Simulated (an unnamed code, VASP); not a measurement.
## HfN: VASP beside the unnamed code

INCAR

```
ALGO = Normal
EDIFF = 1E-7
ENCUT = 520
GGA = PE
ISIF = 2
ISMEAR = 0
LASPH = True
LCHARG = False
LREAL = False
LWAVE = False
NBANDS = 23
NELM = 60
PREC = Accurate
SIGMA = 0.05
```

The input KPOINTS:

```
k-points
0
Gamma
  10 10 8
```

File POSCAR:

```
HfN
1.0
    3.8567057347      0.0000000000      0.0000000000
    0.0000000000      3.8567057347      0.0000000000
    0.0000000000      0.0000000000      4.8184718836
Hf N
2 2
Direct
    0.5000000000      0.0000000000      0.1768716561
    0.0000000000      0.5000000000      0.8231283439
    0.0000000000      0.0000000000      0.0166027741
    0.5000000000      0.5000000000      0.0000000000
```

Input for the unnamed code:

```yaml
crystal:
  lattice:
    - [3.8567057347, 0.0, 0.0]
    - [0.0, 3.8567057347, 0.0]
    - [0.0, 0.0, 4.8184718836]
  atoms:
    - { symbol: Hf, position: [0.5, 0.0, 0.1768716561] }
    - { symbol: Hf, position: [0.0, 0.5, 0.8231283439] }
    - { symbol: "N", position: [0.0, 0.0, 0.0166027741] }
    - { symbol: "N", position: [0.5, 0.5, 0.0] }
basis:
  ecutwfc: 420
  ecutrho_ratio: 4
kpoints:
  mp_grid: { grid: [10, 10, 8] }
hamiltonian:
  xc: pbe
scf:
  occupations: { method: gaussian, width: 0.05 }
output:
  forces: true
  stress: true
  eigenvalues: true
  write_density: true
  write_potential: true
  elf: true
  volumetric_format: npy
```

Alike in both runs: task single point; functional PBE; k mesh 10 × 10 × 8; occupations gaussian, width 0.05 eV; no spin polarisation.

|  | VASP | unnamed code |
| --- | --- | --- |
| version | VASP 6.6.1 | unnamed code |
| potentials or method | VASP PAW PBE potentials, release 64 (Hf_pv, N) | scalar-relativistic, plane waves, PAW |
| plane-wave cutoff (eV) | 520 | 420 |
| valence electrons in the cell | 30 | 62 |

|  | VASP | unnamed code | unnamed code less VASP |
| --- | --- | --- | --- |
| gap on the k mesh at the Fermi level (eV) | none | none | - |
| pressure (GPa) | -1.2 | 0.1 | +1.30 |
| traceless stress, the component that is largest in VASP (GPa) | -2.00 | -1.75 | +0.246 |
| rms of the force components (eV/Å) | 0.277 | 0.263 | -0.0133 |

Atom by atom the forces differ by 0.074 eV/Å (rms over components). A gap of «none» marks a metal or a gap that the smearing closes. VASP's potentials hold 30 valence electrons a cell and the unnamed code's 62, so a difference there can come from the potentials and not from the codes.

Neither program's run includes spin-orbit coupling.

Run times:

|  | VASP | unnamed code |
| --- | --- | --- |
| wall time | not given | 44 s |
| run on | 1 core | 2 threads |
| processor | Intel Xeon 6975P-C (Granite Rapids) | Arm Neoverse V2 |
| launch command | `mpirun -np 1 vasp_std > vasp.out` | `dft run input.yaml --threads 2 --pin off --max-ram 2662MiB --backend cpu --events-out ev --progress --plain --runs-dir out` |

Each run was timed once on a shared host, so it is rough. A time includes anything else that the run computed. The unnamed code was a development build.
